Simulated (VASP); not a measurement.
# Ga2SbN3: single point with PBE

The system is Ga2SbN3.

```
CELL_PARAMETERS angstrom
4.14677 0.00000 0.00000
0.00000 4.14677 0.00000
0.00000 0.00000 5.15256
ATOMIC_POSITIONS crystal
Ga 0.00000 0.50000 0.50000
Ga 0.50000 0.00000 0.50000
Sb 0.50000 0.50000 0.00000
N 0.00000 0.50000 0.00000
N 0.50000 0.00000 0.00000
N 0.00000 0.00000 0.00000
```

The cell was generated, and may not be a known phase.

| Property | Result |
| --- | --- |
| Program | VASP 6.6.1 |
| Task | single point |
| Functional | PBE |
| Potentials or basis | VASP PAW PBE potentials, release 64 (Ga_d, Sb, N) |
| Cutoff | 600 eV |
| k mesh | 3 × 3 × 3 |
| Occupations | gaussian, width 0.15 eV |
| Spin | no spin polarisation |
| Dipole correction | no |
| Further INCAR settings | ALGO = Normal; EDIFF = 1e-06; NBANDS = 32 |

```
Pressure               : -0.2 GPa
Band gap on the k mesh : zero (bands 23 and 24 overlap by 0.44 eV)
```

Stress tensor (GPa, compression positive):
```
-0.03  0.00  0.00
 0.00 -0.03  0.00
 0.00  0.00 -0.59
```

Levels at points of the mesh, in eV from the Fermi level:
```
           k point  band 19  band 20  band 21  band 22  band 23  band 24  band 25  band 26  band 27  band 28
(0.00, 0.00, 0.00)    -4.46    -3.99    -3.13    -0.83    -0.70     0.41     0.41     2.02     3.62     3.62
```

Run time: 23 s on 1 thread of Intel(R) Xeon(R) Processor (Emerald Rapids) (shared host), peak memory 0.23 GiB.

Caveat: the k points lie up to 0.51 Å⁻¹ apart; semilocal functionals underestimate gaps, and a narrow one can read as zero; spin-orbit coupling is left out, which moves the levels of the heavy elements.
